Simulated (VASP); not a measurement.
Crystal: Rb2ZrH4.

```
CELL_PARAMETERS angstrom
0.00000 4.06675 4.06675
4.06675 0.00000 4.06675
4.06675 4.06675 0.00000
ATOMIC_POSITIONS crystal
Rb 0.50000 0.50000 0.50000
Rb 0.25000 0.25000 0.25000
Zr 0.75000 0.75000 0.75000
H 0.86716 0.86716 0.86716
H 0.86716 0.86716 0.39853
H 0.86716 0.39853 0.86716
H 0.39853 0.86716 0.86716
```

The cell was generated, and may not be a known phase.

| Property | Result |
| --- | --- |
| Program | VASP 6.6.1 |
| Task | relaxation of cell and atoms |
| Functional | PBE |
| Potentials or basis | VASP PAW PBE potentials, release 64 (Rb_sv, Zr_sv, H) |
| Cutoff | 500 eV |
| k mesh | 3 × 3 × 3 |
| Occupations | gaussian, width 0.15 eV |
| Spin | no spin polarisation |

At the start: pressure 12.2 GPa; volume 19.22 Å³/atom.

**Question.** Where does the relaxation end?

**Answer.** Over 9 steps the energy falls by 287.9 meV/atom and the volume is 26.99 Å³/atom (+40.4 %); space group F-43m (No. 216, to 0.1 Å) before and after.

Step by step:
```
step  energy change (eV)  largest force (eV/Å)  pressure (GPa)  volume (Å³)
   1              0.0000                3.4979           12.22       134.52
   2             -1.9274                0.2864            0.24       165.13
   3             -1.9308                0.1828            0.57       163.65
   4             -1.9436                0.1808            0.48       165.71
   5             -1.9748                0.1734            0.22       172.01
   6             -2.0073                0.1529           -0.20       185.08
   7             -2.0097                0.1461           -0.32       189.39
   8             -2.0077                0.1778            0.43       188.36
   9             -2.0150                0.0008            0.02       188.91
```

Final structure:
```cif
data_structure
_symmetry_space_group_name_H-M 'P 1'
_symmetry_Int_Tables_number 1
_cell_length_a 6.4406
_cell_length_b 6.4406
_cell_length_c 6.4406
_cell_angle_alpha 60.000
_cell_angle_beta 60.000
_cell_angle_gamma 60.000
_cell_volume 188.91
loop_
_atom_site_label
_atom_site_type_symbol
_atom_site_fract_x
_atom_site_fract_y
_atom_site_fract_z
_atom_site_occupancy
Rb1 Rb 0.50000 0.50000 0.50000 1
Rb2 Rb 0.25000 0.25000 0.25000 1
Zr1 Zr 0.75000 0.75000 0.75000 1
H1 H 0.87117 0.87117 0.87117 1
H2 H 0.87117 0.87117 0.38650 1
H3 H 0.87117 0.38650 0.87117 1
H4 H 0.38650 0.87117 0.87117 1
```

Caveat: the k points lie up to 0.40 Å⁻¹ apart in the final cell; the volume moved by over 15 % at a fixed basis, so the end points are rough.

The PBE cell relaxation behind this (7 atoms in its input) took 2.9 min of wall time on one MPI rank of AMD EPYC (Zen 3). Command: `mpirun -np 1 vasp_std > vasp.out`. The host was shared with other jobs.
